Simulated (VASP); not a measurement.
A run of VASP 6.6.1 is set up as follows.

File INCAR:

```
PREC = Accurate ; ENCUT = 600
EDIFF = 1E-6 ; ISMEAR = -1
SIGMA = 0.049 ; LREAL = False
LASPH = True ; NELM = 200
ALGO = Normal ; ISIF = 2
LWAVE = False ; LCHARG = False
ISPIN = 2 ; MAGMOM = 5 5 0 0
LORBIT = 11 ; LMAXMIX = 4
LDAU = True ; LDAUTYPE = 2
LDAUL = 2 -1 ; LDAUU = 6.73 0
LDAUJ = 0 0 ; LDAUPRINT = 1
GGA = PE ; NBANDS = 31
GGA_COMPAT = False
```

Contents of KPOINTS:

```
Automatic mesh
0
Gamma
  7 7 7
```

File POSCAR:

```
MnO
1.0
    4.5016334600      2.2508167300      2.2508167300
    2.2508167300      4.5016334600      2.2508167300
    2.2508167300      2.2508167300      4.5016334600
Mn O
2 2
Direct
    0.0000000000      0.0000000000      0.0000000000
    0.5000000000      0.5000000000      0.5000000000
    0.2500000000      0.2500000000      0.2500000000
    0.7500000000      0.7500000000      0.7500000000
```

Potentials or basis: VASP PAW PBE potentials, release 64 (Mn_pv, O).

The run is started by

```console
$ cat potpaw_PBE.64/Mn_pv/POTCAR potpaw_PBE.64/O/POTCAR > POTCAR
$ mpirun -np 1 vasp_std > vasp.out
```

Predict the site moments.

Mn +4.70; O +0.10 μB.

Predict the net moment.

10.00 μB per cell.

What does it give for the pressure?

2.7 GPa.

Eigenvalues of the final occupation matrices:
```csv
site,spin,trace,eigenvalues
site 1 d,1,4.81,0.95 0.95 0.95 0.98 0.98
site 1 d,2,0.15,0.01 0.01 0.01 0.06 0.06
site 2 d,1,4.81,0.95 0.95 0.95 0.98 0.98
site 2 d,2,0.15,0.01 0.01 0.01 0.06 0.06
```

Caveat: an odd mesh through Γ misses points on the zone boundary, where band edges can lie. The state reached can hang on the start; a lower one may exist.

Cost: the PBE+U single point behind this (4 atoms in its input) needed 16 min of wall time on one MPI rank of virtual AMD Turin. The host was shared, so the time is rough.
